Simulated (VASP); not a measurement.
# WSe2 (P6_3/mmc) in VASP: single point with LDA

Aim: the single point of WSe2 with LDA.

All numbers are computed with VASP 6.6.1; they aren't measurements. Logs are shortened: lines on timing, memory, paths and dates and some standing lists are left out, and cuts for length are marked.

### 1 The cell of the first run

It takes space group P6_3/mmc (No. 194, hexagonal). The conventional cell has a = 3.266 Å, b = 3.266 Å, c = 12.886 Å, α = 90.00°, β = 90.00°, γ = 120.00°. W (site symmetry -6m2) has 6 Se at 2.51 Å and 6 W at 3.27 Å within 3.3 Å. Within 3.4 Å of Se (site symmetry 3m) lie 3 W at 2.51 Å and 7 Se at 3.27 to 3.32 Å.

### 2 Single point, LDA (19.84 Å³/atom)

INCAR reads:

```
SYSTEM = WSe2
PREC = Accurate
ENCUT = 500
EDIFF = 1E-6
ISMEAR = 0
SIGMA = 0.01
LREAL = .False.
LASPH = .True.
NELM = 120
ALGO = Normal
ISIF = 2
LWAVE = .False.
LCHARG = .False.
NBANDS = 35
GGA_COMPAT = .False.
```

KPOINTS reads:

```
regular mesh
0
Gamma
  6 6 2
  0 0 0
```

POSCAR reads:

```
WSe2
1.0
    3.2659373874      0.0000000000      0.0000000000
   -1.6329686937      2.8283847446      0.0000000000
    0.0000000000      0.0000000000     12.8856633972
W Se
2 4
Direct
    0.3333333333      0.6666666667      0.2500000000
    0.6666666667      0.3333333333      0.7500000000
    0.3333333333      0.6666666667      0.6210581486
    0.6666666667      0.3333333333      0.1210581486
    0.3333333333      0.6666666667      0.8789418514
    0.6666666667      0.3333333333      0.3789418514
```

Potentials or basis: VASP PAW LDA potentials, release 64 (W_sv, Se).

On the command line:

```sh
cat potpaw_LDA.64/W_sv/POTCAR potpaw_LDA.64/Se/POTCAR > POTCAR
mpirun -np 1 vasp_std > vasp.out
```

OUTCAR:

```text
SYSTEM = WSe2
   PREC = Accurate
   ENCUT = 500
   EDIFF = 1E-6
   ISMEAR = 0
   LREAL = .False.
   LASPH = .True.
   NELM = 120
   ISIF = 2

 ion  position               nearest neighbor table
   1  0.333  0.667  0.250-   4 2.51   6 2.51   4 2.51   6 2.51   4 2.51   6 2.51
   2  0.667  0.333  0.750-   3 2.51   5 2.51   3 2.51   5 2.51   3 2.51   5 2.51
   3  0.333  0.667  0.621-   2 2.51   2 2.51   2 2.51
   4  0.667  0.333  0.121-   1 2.51   1 2.51   1 2.51
   5  0.333  0.667  0.879-   2 2.51   2 2.51   2 2.51
   6  0.667  0.333  0.379-   1 2.51   1 2.51   1 2.51

  LATTYP: Found a hexagonal cell.
 ALAT       =     3.2659373874
 C/A-ratio  =     3.9454716575

  Lattice vectors:

 A1 = (   3.2659373874,   0.0000000000,   0.0000000000)
 A2 = (  -1.6329686937,   2.8283847446,   0.0000000000)
 A3 = (   0.0000000000,   0.0000000000,  12.8856633972)

Analysis of symmetry for initial positions (statically):
=====================================================================
 Subroutine PRICEL returns:
 Original cell was already a primitive cell.

 Routine SETGRP: Setting up the symmetry group for a
 hexagonal supercell.

 Subroutine GETGRP returns: Found 24 space group operations
 (whereof 12 operations were pure point group operations)
 out of a pool of 24 trial point group operations.

The static configuration has the point symmetry D_3d.
 The point group associated with its full space group is D_6h.

Analysis of symmetry for dynamics (positions and initial velocities):
=====================================================================
 Subroutine PRICEL returns:
 Original cell was already a primitive cell.

 Routine SETGRP: Setting up the symmetry group for a
 hexagonal supercell.

 Subroutine GETGRP returns: Found 24 space group operations
 (whereof 12 operations were pure point group operations)
 out of a pool of 24 trial point group operations.

The dynamic configuration has the point symmetry D_3d.
 The point group associated with its full space group is D_6h.

 Subroutine INISYM returns: Found 24 space group operations
 (whereof 12 operations are pure point group operations),
 and found     1 'primitive' translations

----------------------------------------------------------------------------------------

[... 89 lines left out ...]
   EDIFF  = 0.1E-05   stopping-criterion for ELM
   LREAL  =      F    real-space projection
   EDIFFG = 0.1E-04   stopping-criterion for IOM
   NSW    =      0    number of steps for IOM
   IBRION =     -1    ionic relax: 0-MD 1-quasi-New 2-CG
   NFREE  =      0    steps in history (QN), initial steepest desc. (CG)
   ISIF   =      2    stress and relaxation
   ISYM   =      2    0-nonsym 1-usesym 2-fastsym
   POTIM  = 0.5000    time-step for ionic-motion
   TEBEG  =    0.0;   TEEND  =   0.0 temperature during run
   PSTRESS=    0.0 pullay stress
   NELECT =      52.0000    total number of electrons
   NUPDOWN=      -1.0000    fix difference up-down
   EMIN   =  10.00;   EMAX   =-10.00  energy-range for DOS
   EFERMI =   0.00;   METHOD = LEGACY
   ISMEAR =     0;   SIGMA  =   0.01  broadening in eV -4-tet -1-fermi 0-gaus
   EFERMI_NEDOS =   21; number of points for ismear=-14 and -15
   IALGO  =     38    algorithm
   IMIX   =      4    mixing-type and parameters
     AMIX     =   0.40;   BMIX     =  1.00
     AMIX_MAG =   1.60;   BMIX_MAG =  1.00
  volume/ion in A,a.u.               =      19.84       133.87
  Fermi-wavevector in a.u.,A,eV,Ry     =   1.242200  2.347418 20.994622  1.543061
  Thomas-Fermi vector in A             =   2.376565
   LORBIT       =      0    0 simple, 1 ext, 2 COOP (PROOUT), +10 PAW based schemes
   GGA     = CA    functional components
   LHFCALC =     F    Hartree Fock is set to
   AEXX    =    0.0000 exact exchange contribution
   IVDW    =     0    specifies the selected vdW correction
   LEPSILON=     F    determine dielectric tensor
   LRPA    =     F    only Hartree local field effects (RPA)
 non-spin polarized calculation
 Gauss-broadening in eV      SIGMA  =   0.01
  energy-cutoff  :      500.00
  volume of cell :      119.03
 maximum number of plane-waves:      3048
 NGX is ok and might be reduce to    24

 number of electron      51.9999991 magnetization

 Free energy of the ion-electron system (eV)
  ---------------------------------------------------
  ext. energy  EPLUGINS =         0.00000000
  ---------------------------------------------------
  free energy    TOTEN  =       -48.48619168 eV

  energy without entropy =      -48.48619168  energy(sigma->0) =      -48.48619168

 E-fermi :   6.6279     XC(G=0): -11.1101

 val. band max:        6.5059228865   @ k =   0.0000   0.0000   0.0000
 cond. band min:       7.4066163078   @ k =   0.1667   0.1667   0.0000
 fundamental gap:      0.9006934213
 Fermi energy:         6.6279091044

 k-point     1 :       0.0000    0.0000    0.0000
  band No.  band energies     occupation
      1     -67.3588      2.00000
      2     -67.3587      2.00000
      3     -31.8972      2.00000
      4     -31.8972      2.00000
      5     -31.7355      2.00000
      6     -31.7355      2.00000
[... 521 lines left out ...]
     34      10.9070      0.00000
     35      12.7534      0.00000

------------------------ aborting loop because EDIFF is reached ----------------------------------------

  FORCE on cell =-STRESS in cart. coord.  units (eV):
  Direction    XX          YY          ZZ          XY          YZ          ZX
  --------------------------------------------------------------------------------------
  -------------------------------------------------------------------------------------
  Total       -0.4309638     -0.4309638      0.3760984     -0.0000000      0.0000000      0.0000000
  in kB       -5.8009383     -5.8009383      5.0624290     -0.0000000      0.0000000      0.0000000
  external PRESSURE =      -2.1798158 kB  Pullay stress =       0.0000000 kB

 VOLUME and BASIS-vectors are now :
 -----------------------------------------------------------------------------
  energy-cutoff  :      500.00
  volume of cell :      119.03
      direct lattice vectors                 reciprocal lattice vectors
     3.265937387  0.000000000  0.000000000     0.306190806  0.176779344  0.000000000
    -1.632968694  2.828384745  0.000000000     0.000000000  0.353558688  0.000000000
     0.000000000  0.000000000 12.885663397     0.000000000  0.000000000  0.077605628

 POSITION                                       TOTAL-FORCE (eV/Angst)
 -----------------------------------------------------------------------------------
     -0.00000      1.88559      3.22142         0.000000     -0.000000     -0.000000
      1.63297      0.94279      9.66425        -0.000000     -0.000000     -0.000000
     -0.00000      1.88559      8.00275        -0.000000      0.000000     -0.101333
      1.63297      0.94279      1.55991         0.000000     -0.000000     -0.101333
     -0.00000      1.88559     11.32575         0.000000      0.000000      0.101333
      1.63297      0.94279      4.88292        -0.000000     -0.000000      0.101333
 -----------------------------------------------------------------------------------
    total drift:                               -0.000000      0.000000     -0.000000

  FREE ENERGIE OF THE ION-ELECTRON SYSTEM (eV)
  ---------------------------------------------------
  free  energy   TOTEN  =       -48.4861916783 eV

  energy  without entropy=      -48.4861916783  energy(sigma->0) =      -48.48619168
```

OSZICAR:

```text
N       E                     dE             d eps       ncg     rms          rms(c)
DAV:   1     0.493104939572E+03    0.49310E+03   -0.27426E+04  1084   0.141E+03
DAV:   2    -0.203440746627E+02   -0.51345E+03   -0.49807E+03  1168   0.388E+02
DAV:   3    -0.498247781714E+02   -0.29481E+02   -0.28994E+02  1221   0.884E+01
DAV:   4    -0.504324239805E+02   -0.60765E+00   -0.60459E+00  1160   0.129E+01
DAV:   5    -0.504405778012E+02   -0.81538E-02   -0.81470E-02  1209   0.161E+00    0.315E+01
DAV:   6    -0.488952570757E+02    0.15453E+01   -0.53888E+00  1094   0.153E+01    0.113E+01
DAV:   7    -0.486748974852E+02    0.22036E+00   -0.28191E+00  1053   0.790E+00    0.576E+00
DAV:   8    -0.484878168202E+02    0.18708E+00   -0.38695E-01  1098   0.418E+00    0.131E+00
DAV:   9    -0.484880499701E+02   -0.23315E-03   -0.53962E-02  1162   0.109E+00    0.831E-01
DAV:  10    -0.484862813428E+02    0.17686E-02   -0.11651E-02  1074   0.721E-01    0.161E-01
DAV:  11    -0.484862437358E+02    0.37607E-04   -0.14484E-03  1113   0.237E-01    0.175E-01
DAV:  12    -0.484862048949E+02    0.38841E-04   -0.47240E-05  1064   0.446E-02    0.110E-01
DAV:  13    -0.484861915695E+02    0.13325E-04   -0.68198E-05  1128   0.496E-02    0.620E-03
DAV:  14    -0.484861916783E+02   -0.10884E-06   -0.30883E-06   984   0.966E-03
   1 F= -.48486192E+02 E0= -.48486192E+02  d E =-.185484E-68
```

stdout:

```text
POSCAR found type information on POSCAR W Se
 POSCAR found :  2 types and       6 ions
 scaLAPACK will be used
 LDA part: xc-table for (Slater(with rela. corr.)+CA(PZ))
 , standard interpolation
 POSCAR, INCAR and KPOINTS ok, starting setup
 FFT: planning ... GRIDC
 FFT: planning ... GRID_SOFT
 FFT: planning ... GRID
 WAVECAR not read
 entering main loop
```

It took 46 s on 1 thread of Intel Xeon (Emerald Rapids), shared host; peak memory 0.2 GiB.

Results:

```
Free energy            : -48.4862 eV
Pressure               : -0.2 GPa
Largest force          : 0.101 eV/Å
Band gap on the k mesh : 0.90 eV (least direct gap 1.56 eV)
```

Forces on the atoms (eV/Å):
```
W    0.000  0.000  0.000
W    0.000  0.000  0.000
Se   0.000  0.000 -0.101
Se   0.000  0.000 -0.101
Se   0.000  0.000  0.101
Se   0.000  0.000  0.101
```

Levels at points of the mesh, in eV from the valence-band top:
| k point | band 23 | band 24 | band 25 | band 26 | band 27 | band 28 | band 29 | band 30 |
| --- | --- | --- | --- | --- | --- | --- | --- | --- |
| (0.00, 0.00, 0.00) | -1.55 | -1.21 | -1.04 | 0.00 | 2.67 | 2.67 | 2.72 | 2.72 |
| (0.50, 0.00, 0.00) | -1.47 | -1.36 | -1.32 | -1.09 | 2.13 | 2.17 | 2.28 | 2.67 |
| (0.00, 0.00, 0.50) | -1.58 | -1.58 | -0.22 | -0.22 | 2.68 | 2.68 | 2.68 | 2.68 |
| (0.50, 0.00, 0.50) | -1.37 | -1.37 | -1.23 | -1.23 | 2.14 | 2.14 | 2.51 | 2.51 |

Caveat: spin-orbit coupling is left out, which moves the levels of the heavy elements.
